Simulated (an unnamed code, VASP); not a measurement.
**Two plane-wave programs on Mo6CO**

The input INCAR:

```
SYSTEM = Mo6CO
  PREC = Accurate
  ENCUT = 520
  EDIFF = 1E-6
  ISMEAR = 0
  SIGMA = 0.1
  LREAL = .False.
  LASPH = .True.
  NELM = 80
  ALGO = Normal
  ISIF = 2
  LWAVE = .False.
  LCHARG = .True.
  LDIPOL = .True.
  IDIPOL = 3
  DIPOL = 0.5 0.5 0.339
  GGA = PE
  LELF = .True.
  LVHAR = .True.
  LVACPOTAV = .True.
  NBANDS = 57
```

KPOINTS

```
Automatic mesh
0
Gamma
  6 6 1
  0 0 0
```

The input POSCAR:

```
Mo6CO
1.0
    4.4695355114      0.0000000000      0.0000000000
   -2.2347677557      3.8707312960      0.0000000000
    0.0000000000      0.0000000000     22.2594351375
Mo C O
6 1 1
Direct
    0.6666666667      0.3333333333      0.1796990793
    0.3333333333      0.6666666667      0.2206857490
    0.0000000000      0.0000000000      0.2616724188
    0.6666666667      0.3333333333      0.2990140341
    0.3333333333      0.6666666667      0.3355214634
    0.0000000000      0.0000000000      0.3710532224
    0.1666666667      0.3333333333      0.5134647428
    0.3114033938      0.6228067875      0.5269525106
```

Input for the unnamed code:

```yaml
crystal:
  lattice:
    - [4.4695355114, 0.0, 0.0]
    - [-2.2347677557, 3.870731296, 0.0]
    - [0.0, 0.0, 22.2594351375]
  atoms:
    - { symbol: Mo, position: [0.6666666667, 0.3333333333, 0.1796990793] }
    - { symbol: Mo, position: [0.3333333333, 0.6666666667, 0.220685749] }
    - { symbol: Mo, position: [0.0, 0.0, 0.2616724188] }
    - { symbol: Mo, position: [0.6666666667, 0.3333333333, 0.2990140341] }
    - { symbol: Mo, position: [0.3333333333, 0.6666666667, 0.3355214634] }
    - { symbol: Mo, position: [0.0, 0.0, 0.3710532224] }
    - { symbol: C, position: [0.1666666667, 0.3333333333, 0.5134647428] }
    - { symbol: O, position: [0.3114033938, 0.6228067875, 0.5269525106] }
basis:
  ecutwfc: 420
kpoints:
  mp_grid: { grid: [6, 6, 1] }
hamiltonian:
  xc: pbe
scf:
  occupations: { method: gaussian, width: 0.1 }
output:
  forces: true
  eigenvalues: true
efield:
  axis: 3
  dipole_correction: true
  ramp_width: 0.04
```

Alike in both runs: task single point; functional PBE; k mesh 6 × 6 × 1; occupations gaussian, width 0.1 eV; no spin polarisation.

```csv
,VASP,unnamed code
version,VASP 6.6.1,unnamed code
potentials or method,"VASP PAW PBE potentials, release 64 (Mo_sv, C, O)","scalar-relativistic, plane waves, PAW"
plane-wave cutoff (eV),520,420
valence electrons in the cell,94,94
```

```csv
,VASP,unnamed code,unnamed code less VASP
gap on the k mesh at the Fermi level (eV),none,none,-
rms of the force components (eV/Å),0.614,0.789,+0.1755
"work function, face that differs most (eV)",3.89,3.88,-0.010
```

Atom by atom the forces differ by 0.230 eV/Å (rms over components). A gap of «none» marks a metal or a gap that the smearing closes. The functional is the same, so the differences come from potentials, cutoffs and numerics.

Noted on VASP's run: the standard files for N, O and F lose accuracy on very short bonds.

How long it took:

|  | unnamed code | VASP |
| --- | --- | --- |
| wall time | 4.9 s | not given |
| run on | 2 threads | 1 core |
| processor | AMD EPYC 9R45 (Zen 5) | Intel Xeon 8259CL |
| launch command | `dft run input.yaml --threads 2 --pin off --max-ram 6144MiB --backend cpu --events-out ev --progress --plain --runs-dir out` | `mpirun -np 1 vasp_std > vasp.out` |

Each time is that of a single run on a shared host, so it is rough. A run may also have computed things that aren't shown. The unnamed code was a development build. These times show the scale of the cost.
